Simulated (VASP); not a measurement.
GaN: single point with PBE

The system is GaN.

```xyz
2
Lattice="0.0000 2.2517 2.2517 2.2517 0.0000 2.2517 2.2517 2.2517 0.0000" Properties=species:S:1:pos:R:3 pbc="T T T"
Ga    0.0000    0.0000    0.0000
N     1.1258    1.1258    1.1258
```

```
Program                : VASP 6.6.1
Task                   : single point
Functional             : PBE
Potentials or basis    : VASP PAW PBE potentials, release 64 (Ga_d, N)
Cutoff                 : 600 eV
k mesh                 : 10 × 10 × 10
Occupations            : gaussian, width 0.01 eV
Spin                   : no spin polarisation
Dipole correction      : no
Further INCAR settings : ALGO = Normal; EDIFF = 1e-06; NBANDS = 16
```

| Quantity | Value |
| --- | --- |
| Pressure | 5.4 GPa |
| Band gap on the k mesh | 1.74 eV |

Levels at points of the mesh, in eV from the valence-band top:
```csv
k point,band 5,band 6,band 7,band 8,band 9,band 10,band 11,band 12,band 13,band 14
"(0.00, 0.00, 0.00)",-13.12,-13.12,0.00,0.00,0.00,1.74,10.32,10.32,10.32,17.64
"(0.50, 0.00, 0.00)",-13.07,-11.88,-7.05,-0.97,-0.97,4.66,8.74,10.38,10.38,15.65
"(0.50, 0.50, 0.00)",-13.04,-11.45,-6.13,-2.71,-2.71,3.35,6.68,11.72,13.99,13.99
```

Wall time 27 s on 1 thread of Intel Xeon 8481C, with other jobs on the host, peak memory 0.17 GiB.

Caveat: the cell stands under pressure.
